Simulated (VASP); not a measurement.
Wanted: the native input for a VASP 6.6.1 run.

| Item | Value |
| --- | --- |
| Task | relaxation of cell and atoms |
| Functional | PBE |
| Potentials or basis | VASP PAW PBE potentials, release 64 (Ca_sv, H) |
| Cutoff | 500 eV |
| k mesh | 6 × 6 × 4 |
| Occupations | gaussian, width 0.1 eV |
| Spin | no spin polarisation |
| Dipole correction | no |
| Further INCAR settings | ALGO = Normal; EDIFF = 1e-07; IBRION = 2; EDIFFG = -0.04; NSW = 90; ISIF = 3 |

The structure of CaH3 lies in POSCAR:

```
CaH3
1.0
    4.4204483506      0.0000000000      0.0000000000
   -2.2102241753      3.8282205677      0.0000000000
    0.0000000000      0.0000000000      5.9517589970
Ca H
2 6
Direct
    0.6666666667      0.3333333333      0.7500000000
    0.3333333333      0.6666666667      0.7500000000
    0.2500000000      0.0000000000      0.9530532463
    0.7500000000      0.0000000000      0.9530532463
    0.0000000000      0.2500000000      0.9530532463
    0.2500000000      0.2500000000      0.9530532463
    0.0000000000      0.7500000000      0.9530532463
    0.7500000000      0.7500000000      0.9530532463
```

These files were run (other wordings do the same):

INCAR

```
PREC = Accurate ; ENCUT = 500
EDIFF = 1E-7 ; ISMEAR = 0
SIGMA = 0.1 ; LREAL = F
LASPH = T ; NELM = 120
ALGO = Normal ; ISIF = 3
LWAVE = F ; LCHARG = F
GGA = PE ; IBRION = 2
NSW = 90 ; EDIFFG = -0.04
GGA_COMPAT = F ; NELMIN = 4
```

KPOINTS

```
Automatic mesh
0
Gamma
  6 6 4
```

Potentials or basis: VASP PAW PBE potentials, release 64 (Ca_sv, H).

Launch:

```console
$ cat potpaw_PBE.64/Ca_sv/POTCAR potpaw_PBE.64/H/POTCAR > POTCAR
$ mpirun -np 1 vasp_std > vasp.out
```

Results of the run:

* Relaxed volume: 10.26 Å³/atom
* Relaxed cell: a = 5.641 Å, b = 5.641 Å, c = 2.979 Å, α = 90.00°, β = 90.00°, γ = 120.00°
* Space group after relaxing (to 0.05 Å): P6/mmm (No. 191)
* Energy gained by relaxing: 700.2 meV/atom
* Ionic steps: 43
* Pressure after relaxing: -0.2 GPa
* Largest force after relaxing: 0.035 eV/Å
* Band gap on the k mesh: zero (band 13 reaches 2.55 eV, above the bottom of band 14 at 0.89 eV)

Caveat: the volume moved by over 15 % at a fixed basis, so the end points are rough.

It took 10 min on 1 thread of Intel(R) Xeon(R) 6975P-C (Granite Rapids), with other jobs on the host, peak memory 0.25 GiB.
